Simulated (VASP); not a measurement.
# Hf7SiO15 (a cell with a defect) in VASP: notebook, part 2 of 4

VASP 6.6.1. The steps go on from the part before.

## Step 3: Single point, PBE

INCAR

```
  PREC = Accurate
  ENCUT = 520
  EDIFF = 1E-6
  ISMEAR = -1
  SIGMA = 0.01
  LREAL = False
  LASPH = True
  NELM = 120
  ALGO = Normal
  ISIF = 2
  LWAVE = False
  LCHARG = False
  GGA = PE
  NBANDS = 99
  GGA_COMPAT = False
```

KPOINTS

```
regular mesh
0
Gamma
  1 1 1
```

POSCAR

```
Hf7SiO15
1.0
   -0.8929106200      5.2124939800      5.2775973300
    4.2687115500      0.0000000000      5.2725637200
    5.1616221700      5.2124939800     -0.0050336100
Hf Si O
7 1 15
Direct
    0.4392313128      0.2699987847      0.0206214964
    0.9388936627      0.7798520916      0.5182230321
    0.0096389359      0.7826352932      0.9482012111
    0.5037083549      0.2639222796      0.4400231907
    0.0763880037      0.2082532861      0.4855054031
    0.5459891319      0.7508403719      0.9697789496
    0.9794399467      0.2312936337      0.0540505514
    0.6094084523      0.5769291031      0.5095505379
    0.1058037960      0.8543012837      0.6195921497
    0.6343311865      0.3397688568      0.1147334676
    0.0949462882      0.4212157650      0.1357352252
    0.6145330085      0.9307772376      0.6426916569
    0.3476429310      0.6546710488      0.9256229999
    0.8596992233      0.1751661696      0.3921869228
    0.3867407364      0.0981761678      0.3552079383
    0.8821924501      0.5858352436      0.8626354643
    0.2965233794      0.0422672512      0.0406806551
    0.0338487235      0.1394647664      0.7983931969
    0.5449759786      0.6218741552      0.3019460547
    0.1815269272      0.4670517264      0.4734205918
    0.6944591067      0.9825715295      0.9582637613
    0.4823792029      0.3920109793      0.6794448727
    0.9447735300      0.8806706814      0.2091031024
```

Potentials or basis: VASP PAW PBE potentials, release 64 (Hf_pv, Si, O).

The run is started by

```sh
$ cat potpaw_PBE.64/Hf_pv/POTCAR potpaw_PBE.64/Si/POTCAR potpaw_PBE.64/O/POTCAR > POTCAR
$ mpirun -np 1 vasp_gam > vasp.out
```

OUTCAR:

```text
PREC = Accurate
   ENCUT = 520
   EDIFF = 1E-6
   ISMEAR = -1
   LREAL = False
   LASPH = True
   NELM = 120
   ISIF = 2
   GGA = PE

 ion  position               nearest neighbor table
   1  0.439  0.270  0.021-  21 2.05  10 2.14  15 2.16  17 2.19  22 2.19  13 2.20  11 2.20   4 3.28
                             5 3.37   6 3.38   8 3.42   3 3.45   7 3.47   6 3.54
   2  0.939  0.780  0.518-   9 2.01  23 2.05  20 2.09  12 2.10  16 2.24  14 2.27   8 3.37   4 3.38
                             5 3.40   6 3.41   3 3.41   7 3.45   5 3.60
   3  0.010  0.783  0.948-  21 2.08  23 2.10   9 2.11  11 2.14  13 2.21  18 2.24  16 2.35   7 3.35
                             5 3.38   2 3.41   1 3.45   6 3.51   7 3.57
   4  0.504  0.264  0.440-  12 2.07  10 2.09  15 2.10  20 2.10  22 2.20  19 2.30  14 2.34   8 2.88
                             5 3.26   1 3.28   2 3.38   7 3.50   6 3.60
   5  0.076  0.208  0.486-  15 2.00  18 2.04   9 2.09  14 2.13  20 2.20  11 2.30   8 3.17   4 3.26
                             1 3.37   3 3.38   2 3.40   7 3.45   2 3.60
   6  0.546  0.751  0.970-  13 2.06  17 2.07  12 2.12  16 2.16  19 2.19  21 2.27  10 2.36   1 3.38
                             2 3.41   7 3.49   3 3.51   1 3.54   4 3.60
   7  0.979  0.231  0.054-  18 2.06  17 2.08  16 2.12  14 2.18  11 2.22  10 2.22  23 2.23   3 3.35
                             2 3.45   5 3.45   1 3.47   6 3.49   4 3.50   3 3.57
   8  0.609  0.577  0.510-  19 1.64  22 1.67   4 2.88   5 3.17   2 3.37   1 3.42
   9  0.106  0.854  0.620-   2 2.01   5 2.09   3 2.11
  10  0.634  0.340  0.115-   4 2.09   1 2.14   7 2.22   6 2.36
  11  0.095  0.421  0.136-   3 2.14   1 2.20   7 2.22   5 2.30
  12  0.615  0.931  0.643-   4 2.07   2 2.10   6 2.12
  13  0.348  0.655  0.926-   6 2.06   1 2.20   3 2.21
  14  0.860  0.175  0.392-   5 2.13   7 2.18   2 2.27   4 2.34
  15  0.387  0.098  0.355-   5 2.00   4 2.10   1 2.16
  16  0.882  0.586  0.863-   7 2.12   6 2.16   2 2.24   3 2.35
  17  0.297  0.042  0.041-   6 2.07   7 2.08   1 2.19
  18  0.034  0.139  0.798-   5 2.04   7 2.06   3 2.24
  19  0.545  0.622  0.302-   8 1.64   6 2.19   4 2.30
  20  0.182  0.467  0.473-   2 2.09   4 2.10   5 2.20
  21  0.694  0.983  0.958-   1 2.05   3 2.08   6 2.27
  22  0.482  0.392  0.679-   8 1.67   1 2.19   4 2.20
  23  0.945  0.881  0.209-   2 2.05   3 2.10   7 2.23

  LATTYP: Found a base centered monoclinic cell.
 ALAT       =    10.3232492488
 B/A-ratio  =     1.0098552993
 C/A-ratio  =     0.6571515129
 COS(beta)  =    -0.6284796796

  Lattice vectors:

 A1 = (  -5.1616221700,   5.2124939800,   0.0050336100)
 A2 = (  -5.1616221700,  -5.2124939800,   0.0050336100)
 A3 = (   4.2687115500,   0.0000000000,   5.2725637200)

Analysis of symmetry for initial positions (statically):
=====================================================================
 Subroutine PRICEL returns:
 Original cell was already a primitive cell.

 Routine SETGRP: Setting up the symmetry group for a
 base centered monoclinic supercell.

 Subroutine GETGRP returns: Found  1 space group operations
 (whereof  1 operations were pure point group operations)
 out of a pool of  4 trial point group operations.

The static configuration has the point symmetry C_1 .

Analysis of symmetry for dynamics (positions and initial velocities):
=====================================================================
 Subroutine PRICEL returns:
 Original cell was already a primitive cell.

 Routine SETGRP: Setting up the symmetry group for a
 base centered monoclinic supercell.

 Subroutine GETGRP returns: Found  1 space group operations
 (whereof  1 operations were pure point group operations)
 out of a pool of  4 trial point group operations.

The dynamic configuration has the point symmetry C_1 .

[... 100 lines left out ...]
   total plane-waves  NPLWV = 156800
   dimension x,y,z NGX =    56 NGY =   50 NGZ =   56
   dimension x,y,z NGXF=   112 NGYF=  100 NGZF=  112
   ions per type =               7   1  15
   NGX,Y,Z   is equivalent  to a cutoff of  12.46, 12.25, 12.69 a.u.
   NGXF,Y,Z  is equivalent  to a cutoff of  24.92, 24.51, 25.38 a.u.
 SYSTEM =  unknown system
   PREC   = accura    normal or accurate (medium, high low for compatibility)
   ISTART =      0    job   : 0-new  1-cont  2-samecut
   ICHARG =      2    charge: 1-file 2-atom 10-const
   ISPIN  =      1    spin polarized calculation?
   LNONCOLLINEAR =      F non collinear calculations
   LSORBIT =      F    spin-orbit coupling
   LASPH  =      T    aspherical Exc in radial PAW
   ENCUT  =  520.0 eV  38.22 Ry    6.18 a.u.  13.89 12.61 13.64*2*pi/ulx,y,z
   NELM   =    120;   NELMIN=  2; NELMDL= -5     # of ELM steps
   EDIFF  = 0.1E-05   stopping-criterion for ELM
   LREAL  =      F    real-space projection
   EDIFFG = 0.1E-04   stopping-criterion for IOM
   NSW    =      0    number of steps for IOM
   IBRION =     -1    ionic relax: 0-MD 1-quasi-New 2-CG
   NFREE  =      0    steps in history (QN), initial steepest desc. (CG)
   ISIF   =      2    stress and relaxation
   ISYM   =      2    0-nonsym 1-usesym 2-fastsym
   POTIM  = 0.5000    time-step for ionic-motion
   TEBEG  =    0.0;   TEEND  =   0.0 temperature during run
   PSTRESS=    0.0 pullay stress
   NELECT =     164.0000    total number of electrons
   NUPDOWN=      -1.0000    fix difference up-down
   EMIN   =  10.00;   EMAX   =-10.00  energy-range for DOS
   EFERMI =   0.00;   METHOD = LEGACY
   ISMEAR =    -1;   SIGMA  =   0.01  broadening in eV -4-tet -1-fermi 0-gaus
   EFERMI_NEDOS =   21; number of points for ismear=-14 and -15
   IALGO  =     38    algorithm
   IMIX   =      4    mixing-type and parameters
     AMIX     =   0.40;   BMIX     =  1.00
     AMIX_MAG =   1.60;   BMIX_MAG =  1.00
  volume/ion in A,a.u.               =      12.35        83.31
  Fermi-wavevector in a.u.,A,eV,Ry     =   1.363371  2.576397 25.290237  1.858780
  Thomas-Fermi vector in A             =   2.489780
   LORBIT       =      0    0 simple, 1 ext, 2 COOP (PROOUT), +10 PAW based schemes
   GGA     = PE    functional components
   LHFCALC =     F    Hartree Fock is set to
   AEXX    =    0.0000 exact exchange contribution
   IVDW    =     0    specifies the selected vdW correction
   LEPSILON=     F    determine dielectric tensor
   LRPA    =     F    only Hartree local field effects (RPA)
 non-spin polarized calculation
  energy-cutoff  :      520.00
  volume of cell :      283.94
 maximum number of plane-waves:      3825
 NGX is ok and might be reduce to    54
   NGX = 27   NGY = 25   NGZ = 27

 number of electron     163.9999985 magnetization

 Free energy of the ion-electron system (eV)
  ---------------------------------------------------
  ext. energy  EPLUGINS =         0.00000000
  ---------------------------------------------------
  free energy    TOTEN  =      -224.54890009 eV

  energy without entropy =     -224.54890009  energy(sigma->0) =     -224.54890009

 E-fermi :   3.1088     XC(G=0): -10.9824

 val. band max:        2.7570444491   @ k =   0.0000   0.0000   0.0000
 cond. band min:       6.0721046934   @ k =   0.0000   0.0000   0.0000
 fundamental gap:      3.3150602443
 Fermi energy:         3.1088161745

 k-point     1 :       0.0000    0.0000    0.0000
  band No.  band energies     occupation
      1     -27.0571      2.00000
      2     -26.9874      2.00000
      3     -26.9263      2.00000
      4     -26.8859      2.00000
      5     -26.8767      2.00000
      6     -26.8561      2.00000
[... 86 lines left out ...]
     93       8.4553      0.00000
     94       8.5368      0.00000
 [bands above 94 left out]

------------------------ aborting loop because EDIFF is reached ----------------------------------------

  FORCE on cell =-STRESS in cart. coord.  units (eV):
  Direction    XX          YY          ZZ          XY          YZ          ZX
  --------------------------------------------------------------------------------------
  -------------------------------------------------------------------------------------
  Total       -5.1031987     -5.7751981     -4.3915077      1.5239971      0.6582816      2.3972934
  in kB      -28.7956376    -32.5875046    -24.7798042      8.5994042      3.7144622     13.5271219
  external PRESSURE =     -28.7209821 kB  Pullay stress =       0.0000000 kB

 VOLUME and BASIS-vectors are now :
 -----------------------------------------------------------------------------
  energy-cutoff  :      520.00
  volume of cell :      283.94
      direct lattice vectors                 reciprocal lattice vectors
    -0.892910620  5.212493980  5.277597330    -0.096792351  0.095923372  0.078363895
     4.268711550  0.000000000  5.272563720     0.096977163 -0.095923372  0.111147536
     5.161622170  5.212493980 -0.005033610     0.096792351  0.095923372 -0.078363895

 POSITION                                       TOTAL-FORCE (eV/Angst)
 -----------------------------------------------------------------------------------
      0.86679      2.39698      3.74157        -0.011267      0.028591     -0.057991
      5.16549      7.59521      9.06431         0.033919      0.021332      0.054044
      8.22649      4.99274      4.17259         0.013941     -0.032178      0.058937
      2.94808      4.91920      4.04770        -0.032283     -0.029375      0.000555
      3.32676      2.92887      1.49873        -0.107336      0.107315     -0.005752
      7.72323      7.90093      6.83548         0.020541     -0.001207      0.048778
[... 15 lines left out ...]
      4.74970      6.05600      4.60929         0.004620      0.052925     -0.150058
      3.99504      6.01458      9.62847        -0.008904      0.017362      0.034975
 -----------------------------------------------------------------------------------
    total drift:                                0.000324     -0.000476     -0.000077

  FREE ENERGIE OF THE ION-ELECTRON SYSTEM (eV)
  ---------------------------------------------------
  free  energy   TOTEN  =      -224.5489000878 eV

  energy  without entropy=     -224.5489000878  energy(sigma->0) =     -224.54890009
```

It took 70 s on 1 thread of Intel Xeon 8481C, shared host; peak memory 0.39 GiB.

Results:

```yaml
Free_energy: -224.5489 eV
Pressure: -2.9 GPa
Largest_force: 0.211 eV/Å
```

Forces in eV/Å, atoms in the order of the input:
```
Hf  -0.011  0.029 -0.058
Hf   0.034  0.021  0.054
Hf   0.014 -0.032  0.059
Hf  -0.032 -0.029  0.001
Hf  -0.107  0.107 -0.006
Hf   0.021 -0.001  0.049
Hf  -0.010  0.010 -0.033
Si   0.025  0.049  0.074
O    0.121 -0.080 -0.044
O    0.038  0.009 -0.038
O   -0.055 -0.016  0.022
O   -0.005  0.040  0.055
O    0.019  0.055 -0.028
O   -0.063  0.020  0.028
O    0.116 -0.085  0.096
O    0.047 -0.007 -0.031
O   -0.001 -0.022  0.036
O    0.003 -0.004 -0.031
O   -0.145 -0.151 -0.033
O   -0.011 -0.002 -0.032
O    0.008  0.019 -0.026
O    0.005  0.053 -0.150
O   -0.009  0.017  0.035
```

Stress tensor (GPa, compression positive):
```
-2.88  0.86  1.35
 0.86 -3.26  0.37
 1.35  0.37 -2.48
```

Levels at points of the mesh, in eV from the Fermi level:
| k point | band 80 | band 81 | band 82 | band 83 | band 84 | band 85 |
| --- | --- | --- | --- | --- | --- | --- |
| (0.00, 0.00, 0.00) | -0.60 | -0.55 | -0.35 | 2.96 | 4.04 | 4.17 |

Caveat: the k points lie up to 1.11 Å⁻¹ apart, too coarse for converged energies, forces and pressures; spin-orbit coupling is left out, which moves the levels of the heavy elements.

(Part 2 of 4 ends here.)
